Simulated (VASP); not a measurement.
# MgO (Fm-3m) in VASP: single point with PBE

Aim: the single point of MgO with PBE.

All numbers are computed with VASP 6.6.1; they aren't measurements. Logs are shortened: lines on timing, memory, paths and dates and some standing lists are left out, and cuts for length are marked.

## (1) The cell of the first run

It takes space group Fm-3m (No. 225, cubic). The conventional cell has a = 4.284 Å, b = 4.284 Å, c = 4.284 Å, α = 90.00°, β = 90.00°, γ = 90.00°. Mg (site symmetry m-3m) has 6 O at 2.14 Å within 2.8 Å. O (site symmetry m-3m) has 6 Mg at 2.14 Å within 2.8 Å.

## (2) Single point, PBE

INCAR

```
PREC = Accurate ; ENCUT = 840
EDIFF = 1E-6 ; ISMEAR = 1
SIGMA = 0.0138 ; LREAL = False
LASPH = True ; NELM = 120
ALGO = Normal ; ISIF = 2
LWAVE = False ; LCHARG = False
GGA = PE ; NBANDS = 15
GGA_COMPAT = False
```

KPOINTS

```
regular mesh
0
Gamma
  7 7 7
```

POSCAR

```
MgO
1.0
    0.0000000000      2.1417602800      2.1417602800
    2.1417602800      0.0000000000      2.1417602800
    2.1417602800      2.1417602800      0.0000000000
Mg O
1 1
Direct
    0.0000000000      0.0000000000      0.0000000000
    0.5000000000      0.5000000000      0.5000000000
```

Potentials or basis: VASP PAW PBE potentials, release 64 (Mg_sv, O).

The run is started by

```bash
$ cat potpaw_PBE.64/Mg_sv/POTCAR potpaw_PBE.64/O/POTCAR > POTCAR
$ mpirun -np 1 vasp_std > vasp.out
```

OUTCAR:

```text
PREC = Accurate
   ENCUT = 840
   EDIFF = 1E-6
   ISMEAR = 1
   LREAL = False
   LASPH = True
   NELM = 120
   ISIF = 2
   GGA = PE

 ion  position               nearest neighbor table
   1  0.000  0.000  0.000-
   2  0.500  0.500  0.500-

  LATTYP: Found a face centered cubic cell.
 ALAT       =     4.2835205600

  Lattice vectors:

 A1 = (   0.0000000000,   2.1417602800,   2.1417602800)
 A2 = (   2.1417602800,   0.0000000000,   2.1417602800)
 A3 = (   2.1417602800,   2.1417602800,   0.0000000000)

Analysis of symmetry for initial positions (statically):
=====================================================================
 Subroutine PRICEL returns:
 Original cell was already a primitive cell.

 Routine SETGRP: Setting up the symmetry group for a
 face centered cubic supercell.

 Subroutine GETGRP returns: Found 48 space group operations
 (whereof 48 operations were pure point group operations)
 out of a pool of 48 trial point group operations.

The static configuration has the point symmetry O_h .

Analysis of symmetry for dynamics (positions and initial velocities):
=====================================================================
 Subroutine PRICEL returns:
 Original cell was already a primitive cell.

 Routine SETGRP: Setting up the symmetry group for a
 face centered cubic supercell.

 Subroutine GETGRP returns: Found 48 space group operations
 (whereof 48 operations were pure point group operations)
 out of a pool of 48 trial point group operations.

The dynamic configuration has the point symmetry O_h .

 Subroutine INISYM returns: Found 48 space group operations
 (whereof 48 operations are pure point group operations),
 and found     1 'primitive' translations

----------------------------------------------------------------------------------------

                                     Primitive cell

  volume of cell :      19.6491

  direct lattice vectors                    reciprocal lattice vectors
     0.000000000  2.141760280  2.141760280    -0.233452831  0.233452831  0.233452831
     2.141760280  0.000000000  2.141760280     0.233452831 -0.233452831  0.233452831
     2.141760280  2.141760280  0.000000000     0.233452831  0.233452831 -0.233452831

  length of vectors
     3.028906435  3.028906435  3.028906435     0.404352164  0.404352164  0.404352164

  position of ions in fractional coordinates (direct lattice)
     0.000000000  0.000000000  0.000000000
     0.500000000  0.500000000  0.500000000

  ion indices of the primitive-cell ions
   primitive index   ion index
                 1           1
                 2           2

----------------------------------------------------------------------------------------

 KPOINTS: regular mesh

Automatic generation of k-mesh.
 Grid dimensions read from file:
 generate k-points for:    7    7    7

 Generating k-lattice:

  Cartesian coordinates                     Fractional coordinates (reciprocal lattice)
    -0.033350404  0.033350404  0.033350404     0.142857143  0.000000000  0.000000000
     0.033350404 -0.033350404  0.033350404     0.000000000  0.142857143  0.000000000
     0.033350404  0.033350404 -0.033350404     0.000000000  0.000000000  0.142857143

  Length of vectors
     0.057764595  0.057764595  0.057764595

  Shift w.r.t. Gamma in fractional coordinates (k-lattice)
     0.000000000  0.000000000  0.000000000

 Subroutine IBZKPT returns following result:
 ===========================================

 Found     20 irreducible k-points:

 Following reciprocal coordinates:
            Coordinates               Weight
  0.000000  0.000000  0.000000      1.000000
  0.142857  0.000000  0.000000      8.000000
  0.285714  0.000000  0.000000      8.000000
  0.428571  0.000000  0.000000      8.000000
  0.142857  0.142857  0.000000      6.000000
  0.285714  0.142857  0.000000     24.000000
[... 12 lines left out ...]
 -0.428571  0.428571  0.142857     24.000000
 -0.285714  0.428571  0.142857     24.000000
   k-points           NKPTS =     20   k-points in BZ     NKDIM =     20   number of bands    NBANDS=     15
   number of dos      NEDOS =    301   number of ions     NIONS =      2
   total plane-waves  NPLWV =  27000
   dimension x,y,z NGX =    30 NGY =   30 NGZ =   30
   dimension x,y,z NGXF=    60 NGYF=   60 NGZF=   60
   ions per type =               1   1
   NGX,Y,Z   is equivalent  to a cutoff of  16.47, 16.47, 16.47 a.u.
   NGXF,Y,Z  is equivalent  to a cutoff of  32.93, 32.93, 32.93 a.u.
 SYSTEM =  unknown system
   PREC   = accura    normal or accurate (medium, high low for compatibility)
   ISTART =      0    job   : 0-new  1-cont  2-samecut
   ICHARG =      2    charge: 1-file 2-atom 10-const
   ISPIN  =      1    spin polarized calculation?
   LNONCOLLINEAR =      F non collinear calculations
   LSORBIT =      F    spin-orbit coupling
   LASPH  =      T    aspherical Exc in radial PAW
   ENCUT  =  840.0 eV  61.74 Ry    7.86 a.u.   7.16  7.16  7.16*2*pi/ulx,y,z
   NELM   =    120;   NELMIN=  2; NELMDL= -5     # of ELM steps
   EDIFF  = 0.1E-05   stopping-criterion for ELM
   LREAL  =      F    real-space projection
   EDIFFG = 0.1E-04   stopping-criterion for IOM
   NSW    =      0    number of steps for IOM
   IBRION =     -1    ionic relax: 0-MD 1-quasi-New 2-CG
   NFREE  =      0    steps in history (QN), initial steepest desc. (CG)
   ISIF   =      2    stress and relaxation
   ISYM   =      2    0-nonsym 1-usesym 2-fastsym
   POTIM  = 0.5000    time-step for ionic-motion
   TEBEG  =    0.0;   TEEND  =   0.0 temperature during run
   PSTRESS=    0.0 pullay stress
   NELECT =      16.0000    total number of electrons
   NUPDOWN=      -1.0000    fix difference up-down
   EMIN   =  10.00;   EMAX   =-10.00  energy-range for DOS
   EFERMI =   0.00;   METHOD = LEGACY
   ISMEAR =     1;   SIGMA  =   0.01  broadening in eV -4-tet -1-fermi 0-gaus
   EFERMI_NEDOS =   21; number of points for ismear=-14 and -15
   IALGO  =     38    algorithm
   IMIX   =      4    mixing-type and parameters
     AMIX     =   0.40;   BMIX     =  1.00
     AMIX_MAG =   1.60;   BMIX_MAG =  1.00
  volume/ion in A,a.u.               =       9.82        66.30
  Fermi-wavevector in a.u.,A,eV,Ry     =   1.528741  2.888902 31.797490  2.337050
  Thomas-Fermi vector in A             =   2.636458
   LORBIT       =      0    0 simple, 1 ext, 2 COOP (PROOUT), +10 PAW based schemes
   GGA     = PE    functional components
   LHFCALC =     F    Hartree Fock is set to
   AEXX    =    0.0000 exact exchange contribution
   IVDW    =     0    specifies the selected vdW correction
   LEPSILON=     F    determine dielectric tensor
   LRPA    =     F    only Hartree local field effects (RPA)
 non-spin polarized calculation
 Methfessel and Paxton  Order N= 1 SIGMA  =   0.01
  energy-cutoff  :      840.00
  volume of cell :       19.65
 maximum number of plane-waves:      1096
 NGX is ok and might be reduce to    30

 number of electron      15.9999994 magnetization

 Free energy of the ion-electron system (eV)
  ---------------------------------------------------
  ext. energy  EPLUGINS =         0.00000000
  ---------------------------------------------------
  free energy    TOTEN  =       -11.88221902 eV

  energy without entropy =      -11.88221902  energy(sigma->0) =      -11.88221902

 E-fermi :   2.7340     XC(G=0): -11.1397

 val. band max:        2.5628214101   @ k =   0.0000   0.0000   0.0000
 cond. band min:       6.8281147923   @ k =   0.0000   0.0000   0.0000
 fundamental gap:      4.2652933822
 Fermi energy:         2.7339834869

 k-point     1 :       0.0000    0.0000    0.0000
  band No.  band energies     occupation
      1     -69.8843      2.00000
      2     -36.6148      2.00000
      3     -36.6148      2.00000
      4     -36.6148      2.00000
      5     -14.4370      2.00000
      6       2.5628      2.00000
      7       2.5628      2.00000
      8       2.5628      2.00000
      9       6.8281      0.00000
     10      18.0808      0.00000
     11      18.0808      0.00000
     12      18.0808      0.00000
     13      21.8624      0.00000
     14      23.5869      0.00000
     15      23.5869      0.00000

 k-point     2 :       0.1429    0.0000    0.0000
  band No.  band energies     occupation
      1     -69.8831      2.00000
      2     -36.6282      2.00000
      3     -36.6163      2.00000
      4     -36.6163      2.00000
      5     -14.2395      2.00000
      6       1.4043      2.00000
      7       2.4417      2.00000
      8       2.4417      2.00000
      9       7.9626      0.00000
     10      16.1253      0.00000
     11      18.4917      0.00000
     12      18.4917      0.00000
     13      22.3932      0.00000
     14      22.3932      0.00000
     15      24.0485      0.00000

 k-point     3 :       0.2857    0.0000    0.0000
  band No.  band energies     occupation
      1     -69.8804      2.00000
      2     -36.6580      2.00000
      3     -36.6195      2.00000
      4     -36.6195      2.00000
      5     -13.7572      2.00000
      6      -0.4327      2.00000
      7       2.1838      2.00000
      8       2.1838      2.00000
      9       9.5324      0.00000
     10      14.6003      0.00000
     11      18.7840      0.00000
     12      18.7840      0.00000
     13      22.4096      0.00000
     14      22.4096      0.00000
     15      23.5535      0.00000
[... 271 lines left out ...]
 k-point    19 :      -0.4286    0.4286    0.1429
  band No.  band energies     occupation
      1     -69.8760      2.00000
      2     -36.6678      2.00000
      3     -36.6441      2.00000
      4     -36.6373      2.00000
      5     -13.0661      2.00000
      6      -0.9200      2.00000
      7       0.7109      2.00000
      8       1.1649      2.00000
      9      12.7318      0.00000
     10      12.9358      0.00000
     11      14.8221      0.00000
     12      18.9952      0.00000
     13      21.5843      0.00000
     14      26.5892      0.00000
     15      28.6315      0.00000

 k-point    20 :      -0.2857    0.4286    0.1429
  band No.  band energies     occupation
      1     -69.8758      2.00000
      2     -36.6592      2.00000
      3     -36.6568      2.00000
      4     -36.6359      2.00000
      5     -13.0129      2.00000
      6      -0.3991      2.00000
      7      -0.2149      2.00000
      8       1.1896      2.00000
      9      13.1912      0.00000
     10      14.1926      0.00000
     11      14.2194      0.00000
     12      18.1066      0.00000
     13      22.5049      0.00000
     14      24.7869      0.00000
     15      28.6252      0.00000

------------------------ aborting loop because EDIFF is reached ----------------------------------------

  FORCE on cell =-STRESS in cart. coord.  units (eV):
  Direction    XX          YY          ZZ          XY          YZ          ZX
  --------------------------------------------------------------------------------------
  -------------------------------------------------------------------------------------
  Total       -0.3647776     -0.3647776     -0.3647776     -0.0000000      0.0000000      0.0000000
  in kB      -29.7437844    -29.7437844    -29.7437844     -0.0000000      0.0000000      0.0000000
  external PRESSURE =     -29.7437844 kB  Pullay stress =       0.0000000 kB

 VOLUME and BASIS-vectors are now :
 -----------------------------------------------------------------------------
  energy-cutoff  :      840.00
  volume of cell :       19.65
      direct lattice vectors                 reciprocal lattice vectors
     0.000000000  2.141760280  2.141760280    -0.233452831  0.233452831  0.233452831
     2.141760280  0.000000000  2.141760280     0.233452831 -0.233452831  0.233452831
     2.141760280  2.141760280  0.000000000     0.233452831  0.233452831 -0.233452831

 POSITION                                       TOTAL-FORCE (eV/Angst)
 -----------------------------------------------------------------------------------
      0.00000      0.00000      0.00000         0.000000     -0.000000     -0.000000
      2.14176      2.14176      2.14176        -0.000000      0.000000      0.000000
 -----------------------------------------------------------------------------------
    total drift:                                0.000000      0.000000      0.000000

  FREE ENERGIE OF THE ION-ELECTRON SYSTEM (eV)
  ---------------------------------------------------
  free  energy   TOTEN  =       -11.8822190168 eV

  energy  without entropy=      -11.8822190168  energy(sigma->0) =      -11.88221902
```

Run time: 6.1 s. Hardware: 1 thread of Intel Xeon 6975P-C (Granite Rapids), shared host; peak memory 0.16 GiB.

Results:

| Property | Result |
| --- | --- |
| Free energy | -11.8822 eV |
| Pressure | -3.0 GPa |
| Band gap on the k mesh | 4.27 eV |

Levels at points of the mesh, in eV from the valence-band top:
| k point | band 4 | band 5 | band 6 | band 7 | band 8 | band 9 | band 10 | band 11 | band 12 | band 13 |
| --- | --- | --- | --- | --- | --- | --- | --- | --- | --- | --- |
| (0.00, 0.00, 0.00) | -39.18 | -17.00 | 0.00 | 0.00 | 0.00 | 4.27 | 15.52 | 15.52 | 15.52 | 19.30 |
